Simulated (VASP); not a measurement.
# AlNi (rocksalt type) (Fm-3m) in VASP: single point with PBEsol

Aim: the single point of AlNi (rocksalt type) with PBEsol.

Everything below comes from runs of VASP 6.6.1. Logs are shortened: lines on timing, memory, paths and dates and some standing lists are left out, and cuts for length are marked.

## (1) The cell of the first run

It takes space group Fm-3m (No. 225, cubic). The conventional cell has a = 4.801 Å, b = 4.801 Å, c = 4.801 Å, α = 90.00°, β = 90.00°, γ = 90.00°. Ni (site symmetry m-3m) has 6 Al at 2.40 Å within 3.2 Å. Al (site symmetry m-3m) has 6 Ni at 2.40 Å within 3.2 Å.

## (2) Single point, PBEsol

Input file POSCAR:

```
AlNi
1.0
    0.0000000000      2.4007398933      2.4007398933
    2.4007398933      0.0000000000      2.4007398933
    2.4007398933      2.4007398933      0.0000000000
Ni Al
1 1
Direct
    0.0000000000      0.0000000000      0.0000000000
    0.5000000000      0.5000000000      0.5000000000
```

Input file INCAR.step1:

```
SYSTEM = AlNi
PREC = Accurate ; ENCUT = 520
EDIFF = 1E-6 ; ISMEAR = -1
SIGMA = 0.08 ; LREAL = .FALSE.
LASPH = .TRUE. ; NELM = 120
ALGO = Normal ; ISIF = 2
LWAVE = .FALSE. ; LCHARG = .TRUE.
LMAXMIX = 4 ; GGA = PS
NBANDS = 14 ; GGA_COMPAT = .FALSE.
NEDOS = 2001 ; LORBIT = 11
```

Input file KPOINTS.step1:

```
regular mesh
0
G
  14 14 14
  0 0 0
```

Input file INCAR.step2:

```
SYSTEM = AlNi
PREC = Accurate ; ENCUT = 520
EDIFF = 1E-6 ; ISMEAR = -5
SIGMA = 0.08 ; LREAL = .FALSE.
LASPH = .TRUE. ; NELM = 120
ALGO = Normal ; ISIF = 2
LWAVE = .FALSE. ; LCHARG = .FALSE.
LMAXMIX = 4 ; GGA = PS
LORBIT = 11 ; NBANDS = 14
NEDOS = 1001 ; ICHARG = 11
GGA_COMPAT = .FALSE.
```

Input file KPOINTS.step2:

```
regular mesh
0
G
  21 21 21
  0 0 0
```

Potentials or basis: VASP PAW PBE potentials, release 64 (Ni, Al).

On the command line:

```console
$ cat potpaw_PBE.64/Ni/POTCAR potpaw_PBE.64/Al/POTCAR > POTCAR
$ cp INCAR.step1 INCAR
$ cp KPOINTS.step1 KPOINTS
$ mpirun -np 1 vasp_std > vasp.out
$ cp INCAR.step2 INCAR
$ cp KPOINTS.step2 KPOINTS
$ mpirun -np 1 vasp_std > vasp.out
```

OUTCAR:

```text
SYSTEM = AlNi
   PREC = Accurate
   ENCUT = 520
   EDIFF = 1E-6
   ISMEAR = -5
   LREAL = .FALSE.
   LASPH = .TRUE.
   NELM = 120
   ISIF = 2
   GGA = PS
   LORBIT = 11
   ICHARG = 11

 ion  position               nearest neighbor table
   1  0.000  0.000  0.000-   2 2.40   2 2.40   2 2.40   2 2.40   2 2.40   2 2.40
   2  0.500  0.500  0.500-   1 2.40   1 2.40   1 2.40   1 2.40   1 2.40   1 2.40

  LATTYP: Found a face centered cubic cell.
 ALAT       =     4.8014797866

  Lattice vectors:

 A1 = (   0.0000000000,   2.4007398933,   2.4007398933)
 A2 = (   2.4007398933,   0.0000000000,   2.4007398933)
 A3 = (   2.4007398933,   2.4007398933,   0.0000000000)

Analysis of symmetry for initial positions (statically):
=====================================================================
 Subroutine PRICEL returns:
 Original cell was already a primitive cell.

 Routine SETGRP: Setting up the symmetry group for a
 face centered cubic supercell.

 Subroutine GETGRP returns: Found 48 space group operations
 (whereof 48 operations were pure point group operations)
 out of a pool of 48 trial point group operations.

The static configuration has the point symmetry O_h .

Analysis of symmetry for dynamics (positions and initial velocities):
=====================================================================
 Subroutine PRICEL returns:
 Original cell was already a primitive cell.

 Routine SETGRP: Setting up the symmetry group for a
 face centered cubic supercell.

 Subroutine GETGRP returns: Found 48 space group operations
 (whereof 48 operations were pure point group operations)
 out of a pool of 48 trial point group operations.

The dynamic configuration has the point symmetry O_h .

 Subroutine INISYM returns: Found 48 space group operations
 (whereof 48 operations are pure point group operations),
 and found     1 'primitive' translations

----------------------------------------------------------------------------------------

                                     Primitive cell

  volume of cell :      27.6736

  direct lattice vectors                    reciprocal lattice vectors
     0.000000000  2.400739893  2.400739893    -0.208269126  0.208269126  0.208269126
     2.400739893  0.000000000  2.400739893     0.208269126 -0.208269126  0.208269126
     2.400739893  2.400739893  0.000000000     0.208269126  0.208269126 -0.208269126

  length of vectors
     3.395158917  3.395158917  3.395158917     0.360732708  0.360732708  0.360732708

  position of ions in fractional coordinates (direct lattice)
     0.000000000  0.000000000  0.000000000
     0.500000000  0.500000000  0.500000000

  ion indices of the primitive-cell ions
   primitive index   ion index
                 1           1
                 2           2

----------------------------------------------------------------------------------------

 KPOINTS: regular mesh

Automatic generation of k-mesh.
 Grid dimensions read from file:
 generate k-points for:   21   21   21

 Generating k-lattice:

  Cartesian coordinates                     Fractional coordinates (reciprocal lattice)
    -0.009917577  0.009917577  0.009917577     0.047619048  0.000000000  0.000000000
     0.009917577 -0.009917577  0.009917577     0.000000000  0.047619048  0.000000000
     0.009917577  0.009917577 -0.009917577     0.000000000  0.000000000  0.047619048

  Length of vectors
     0.017177748  0.017177748  0.017177748

  Shift w.r.t. Gamma in fractional coordinates (k-lattice)
     0.000000000  0.000000000  0.000000000

 TETIRR: Found   1276 inequivalent tetrahedra from    55566

 Subroutine IBZKPT returns following result:
 ===========================================

 Found    286 irreducible k-points:

 Following reciprocal coordinates:
            Coordinates               Weight
  0.000000  0.000000  0.000000      1.000000
  0.047619  0.000000  0.000000      8.000000
  0.095238  0.000000  0.000000      8.000000
  0.142857  0.000000  0.000000      8.000000
  0.190476  0.000000  0.000000      8.000000
  0.238095  0.000000  0.000000      8.000000
[... 16 lines left out ...]
 -0.428571  0.047619  0.000000     24.000000
 -0.380952  0.047619  0.000000     24.000000
 [... further k-points ...]
   k-points           NKPTS =    286   k-points in BZ     NKDIM =    286   number of bands    NBANDS=     14
   number of dos      NEDOS =   1001   number of ions     NIONS =      2
   total plane-waves  NPLWV =  21952
   dimension x,y,z NGX =    28 NGY =   28 NGZ =   28
   dimension x,y,z NGXF=    56 NGYF=   56 NGZF=   56
   ions per type =               1   1
   NGX,Y,Z   is equivalent  to a cutoff of  13.71, 13.71, 13.71 a.u.
   NGXF,Y,Z  is equivalent  to a cutoff of  27.42, 27.42, 27.42 a.u.
 SYSTEM =  AlNi
   PREC   = accura    normal or accurate (medium, high low for compatibility)
   ISTART =      0    job   : 0-new  1-cont  2-samecut
   ICHARG =     11    charge: 1-file 2-atom 10-const
   ISPIN  =      1    spin polarized calculation?
   LNONCOLLINEAR =      F non collinear calculations
   LSORBIT =      F    spin-orbit coupling
   LASPH  =      T    aspherical Exc in radial PAW
   ENCUT  =  520.0 eV  38.22 Ry    6.18 a.u.   6.31  6.31  6.31*2*pi/ulx,y,z
   NELM   =    120;   NELMIN=  2; NELMDL=  0     # of ELM steps
   EDIFF  = 0.1E-05   stopping-criterion for ELM
   LREAL  =      F    real-space projection
   EDIFFG = 0.1E-04   stopping-criterion for IOM
   NSW    =      0    number of steps for IOM
   IBRION =     -1    ionic relax: 0-MD 1-quasi-New 2-CG
   NFREE  =      0    steps in history (QN), initial steepest desc. (CG)
   ISIF   =      2    stress and relaxation
   ISYM   =      2    0-nonsym 1-usesym 2-fastsym
   POTIM  = 0.5000    time-step for ionic-motion
   TEBEG  =    0.0;   TEEND  =   0.0 temperature during run
   PSTRESS=    0.0 pullay stress
   NELECT =      13.0000    total number of electrons
   NUPDOWN=      -1.0000    fix difference up-down
   EMIN   =  10.00;   EMAX   =-10.00  energy-range for DOS
   EFERMI =   0.00;   METHOD = LEGACY
   ISMEAR =    -5;   SIGMA  =   0.08  broadening in eV -4-tet -1-fermi 0-gaus
   EFERMI_NEDOS =   21; number of points for ismear=-14 and -15
   IALGO  =     38    algorithm
   IMIX   =      4    mixing-type and parameters
     AMIX     =   0.40;   BMIX     =  1.00
     AMIX_MAG =   1.60;   BMIX_MAG =  1.00
  volume/ion in A,a.u.               =      13.84        93.38
  Fermi-wavevector in a.u.,A,eV,Ry     =   1.272626  2.404915 22.035687  1.619577
  Thomas-Fermi vector in A             =   2.405494
   LORBIT       =     11    0 simple, 1 ext, 2 COOP (PROOUT), +10 PAW based schemes
   GGA     = PS    functional components
   LHFCALC =     F    Hartree Fock is set to
   AEXX    =    0.0000 exact exchange contribution
   IVDW    =     0    specifies the selected vdW correction
   LEPSILON=     F    determine dielectric tensor
   LRPA    =     F    only Hartree local field effects (RPA)
 non-spin polarized calculation
 Fermi weights with tetrahedron method with Bloechl corrections
  energy-cutoff  :      520.00
  volume of cell :       27.67
 maximum number of plane-waves:       758
 NGX is ok and might be reduce to    28

 number of electron      12.9999992 magnetization

 Free energy of the ion-electron system (eV)
  ---------------------------------------------------
  ext. energy  EPLUGINS =         0.00000000
  ---------------------------------------------------
  free energy    TOTEN  =       -10.24642527 eV

  energy without entropy =      -10.24642527  energy(sigma->0) =      -10.24642527

 E-fermi :   8.0294     XC(G=0): -11.4059

 val. band max:        8.0487547984   @ k =  -0.3810   0.4286   0.1905
 cond. band min:       8.0281245097   @ k =  -0.3333   0.0952   0.0000
 fundamental gap:     -0.0206302887
 Fermi energy:         8.0293657432

 k-point     1 :       0.0000    0.0000    0.0000
  band No.  band energies     occupation
      1      -1.9793      2.00000
      2       5.8846      2.00000
      3       5.8846      2.00000
      4       5.8846      2.00000
      5       5.9417      2.00000
      6       5.9417      2.00000
      7      14.9289      0.00000
      8      14.9289      0.00000
      9      14.9289      0.00000
     10      18.6547      0.00000
     11      18.6547      0.00000
     12      18.6547      0.00000
     13      19.7033      0.00000
     14      23.1588      0.00000

 k-point     2 :       0.0476    0.0000    0.0000
  band No.  band energies     occupation
      1      -1.9342      2.00000
      2       5.8686      2.00000
      3       5.8908      2.00000
      4       5.8908      2.00000
      5       5.9373      2.00000
      6       5.9373      2.00000
      7      14.5697      0.00000
      8      14.9072      0.00000
      9      14.9072      0.00000
     10      18.3771      0.00000
     11      18.7391      0.00000
     12      18.7391      0.00000
     13      20.2987      0.00000
     14      22.2751      0.00000

 k-point     3 :       0.0952    0.0000    0.0000
  band No.  band energies     occupation
      1      -1.7994      2.00000
      2       5.8203      2.00000
      3       5.8780      2.00000
      4       5.8780      2.00000
      5       5.9558      2.00000
      6       5.9558      2.00000
      7      13.6825      0.00000
      8      14.8505      0.00000
      9      14.8505      0.00000
     10      18.0772      0.00000
     11      18.9669      0.00000
     12      18.9669      0.00000
     13      21.2974      0.00000
     14      21.3186      0.00000
[... 324 lines left out ...]
 k-point    23 :      -0.4286    0.0476    0.0000
  band No.  band energies     occupation
      1       1.7575      2.00000
      2       3.4864      2.00000
      3       5.4496      2.00000
      4       5.4613      2.00000
      5       6.5382      2.00000
      6       6.5737      2.00000
      7       7.3403      2.00000
      8      13.9406      0.00000
      9      14.7811      0.00000
     10      16.1956      0.00000
     11      16.2548      0.00000
     12      17.5251      0.00000
     13      21.1185      0.00000
     14      23.9961      0.00000

 k-point    24 :      -0.3810    0.0476    0.0000
  band No.  band energies     occupation
      1       1.0540      2.00000
      2       4.1569      2.00000
      3       5.4853      2.00000
      4       5.4887      2.00000
      5       6.4753      2.00000
      6       6.5286      2.00000
      7       7.6531      2.09263
      8      13.7874      0.00000
      9      15.1026      0.00000
     10      16.2026      0.00000
     11      16.5185      0.00000
     12      17.6594      0.00000
     13      21.2262      0.00000
     14      23.1568      0.00000

 [... further k-points ...]
[... 5 lines left out ...]
  --------------------------------------------------------------------------------------
  -------------------------------------------------------------------------------------
  Total       -0.0032373     -0.0032373     -0.0032373      0.0000000      0.0000000      0.0000000
  in kB       -0.1874231     -0.1874231     -0.1874231      0.0000000      0.0000000      0.0000000
  external PRESSURE =      -0.1874231 kB  Pullay stress =       0.0000000 kB

 VOLUME and BASIS-vectors are now :
 -----------------------------------------------------------------------------
  energy-cutoff  :      520.00
  volume of cell :       27.67
      direct lattice vectors                 reciprocal lattice vectors
     0.000000000  2.400739893  2.400739893    -0.208269126  0.208269126  0.208269126
     2.400739893  0.000000000  2.400739893     0.208269126 -0.208269126  0.208269126
     2.400739893  2.400739893  0.000000000     0.208269126  0.208269126 -0.208269126

 POSITION                                       TOTAL-FORCE (eV/Angst)
 -----------------------------------------------------------------------------------
      0.00000      0.00000      0.00000         0.000000      0.000000      0.000000
      2.40074      2.40074      2.40074        -0.000000     -0.000000     -0.000000
 -----------------------------------------------------------------------------------
    total drift:                               -0.000000     -0.000000      0.000000

  FREE ENERGIE OF THE ION-ELECTRON SYSTEM (eV)
  ---------------------------------------------------
  free  energy   TOTEN  =       -10.2464252680 eV

  energy  without entropy=      -10.2464252680  energy(sigma->0) =      -10.24642527

 total charge

# of ion       s       p       d       tot
------------------------------------------
    1        0.548   0.371   8.527   9.445
    2        0.440   0.364   0.000   0.805
--------------------------------------------------
tot          0.988   0.735   8.527  10.250
```

Run time: 66 s. Hardware: 1 thread of Intel Xeon (Emerald Rapids), shared host; peak memory 0.24 GiB.

What came out:

```
Valence electrons inside the program's atomic spheres : Ni 9.45; Al 0.81
```

Levels at points of the mesh, in eV from the Fermi level:
```
           k point  band 4  band 5  band 6  band 7  band 8  band 9
(0.00, 0.00, 0.00)   -2.14   -2.09   -2.09    6.90    6.90    6.90
```

Caveat: the PAW data sets were made with another functional, which shifts forces and pressure a little.
